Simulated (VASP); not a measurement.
A run of VASP 6.6.1 is set up as follows.

The input INCAR:

```
SYSTEM = BaZrO3
ALGO = Normal ; EDIFF = 1E-6
ENCUT = 600 ; GGA = PE
GGA_COMPAT = .False. ; ISIF = 2
ISMEAR = -1 ; LASPH = .True.
LCHARG = .False. ; LREAL = .False.
LWAVE = .False. ; NBANDS = 28
NELM = 120 ; PREC = Accurate
SIGMA = 0.5
```

File KPOINTS:

```
k-points
0
Gamma
  4 4 4
  0 0 0
```

POSCAR

```
BaZrO3
1.0
    4.2053548701      0.0000000000      0.0000000000
    0.0000000000      4.2053548701      0.0000000000
    0.0000000000      0.0000000000      4.2053548701
Ba Zr O
1 1 3
Direct
    0.0000000000      0.0000000000      0.0000000000
    0.5000000000      0.5000000000      0.5000000000
    0.5000000000      0.5000000000      0.0000000000
    0.5000000000      0.0000000000      0.5000000000
    0.0000000000      0.5000000000      0.5000000000
```

Potentials or basis: VASP PAW PBE potentials, release 64 (Ba_sv, Zr_sv, O).

Command:

```console
$ cat potpaw_PBE.64/Ba_sv/POTCAR potpaw_PBE.64/Zr_sv/POTCAR potpaw_PBE.64/O/POTCAR > POTCAR
$ mpirun -np 1 vasp_std > vasp.out
```

Problem. Predict the band gap on the k mesh.

Solution. 3.21 eV (least direct gap 3.44 eV).

Problem. What does it give for the pressure?

Solution. 3.6 GPa.

Caveat: the cell stands under pressure; so wide a smearing shifts energies and pressures; spin-orbit coupling is left out, which moves the levels of the heavy elements. A k mesh can miss the band edges.

The PBE single point behind this (5 atoms in its input) took 26 s of wall time on one MPI rank of Intel Xeon 8481C. The host was shared, so the time is rough.
